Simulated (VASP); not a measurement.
Runs of VASP 6.6.1 on Zn. The structure is that of space group P6_3/mmc (No. 194), or close to it. The cells are those of the table. 

```tsv
task	level	potentials or basis	cell	gap on the mesh (eV)	pressure (GPa)	relaxed volume (Å³/atom)
single point	PBEsol	VASP PAW PBE potentials, release 64 (Zn)	a = 2.636, b = 2.636, c = 4.657 Å, angles 90.0, 90.0, 120.0°, 2 atoms	none	(a)	-
relaxation of cell and atoms	LDA	VASP PAW LDA potentials, release 64 (Zn)	relaxed from a = 2.665, b = 2.665, c = 4.947 Å, angles 90.0, 90.0, 120.0°, 2 atoms	none	0.0	13.50
relaxation of cell and atoms	PBEsol	VASP PAW PBE potentials, release 64 (Zn)	relaxed from a = 2.665, b = 2.665, c = 4.947 Å, angles 90.0, 90.0, 120.0°, 2 atoms	none	0.0	14.08
single point	LDA	VASP PAW LDA potentials, release 64 (Zn)	a = 2.597, b = 2.597, c = 4.594 Å, angles 90.0, 90.0, 120.0°, 2 atoms	none	0.7	-
```

Alike in all rows: no spin polarisation; k mesh 17 × 17 × 8; cutoff (eV) 500; smearing fermi-dirac 0.05 eV.

Task: Fill in the values left out.

Result: (a) 0.5.

Caveats: the PAW data sets were made with another functional, which shifts forces and pressure a little (at least some runs).

A gap of «none» marks levels without a gap at the run's occupations.

Wall-clock times with 2 atoms in the input: PBEsol single point, 73 s; LDA single point, 88 s; PBEsol cell relaxation, 10 min; LDA cell relaxation, 13 min. They ran on one MPI rank of AMD EPYC 7R13. Launch command: `mpirun -np 1 vasp_std > vasp.out`. This isn't a like-for-like benchmark. The hosts were shared with other jobs.
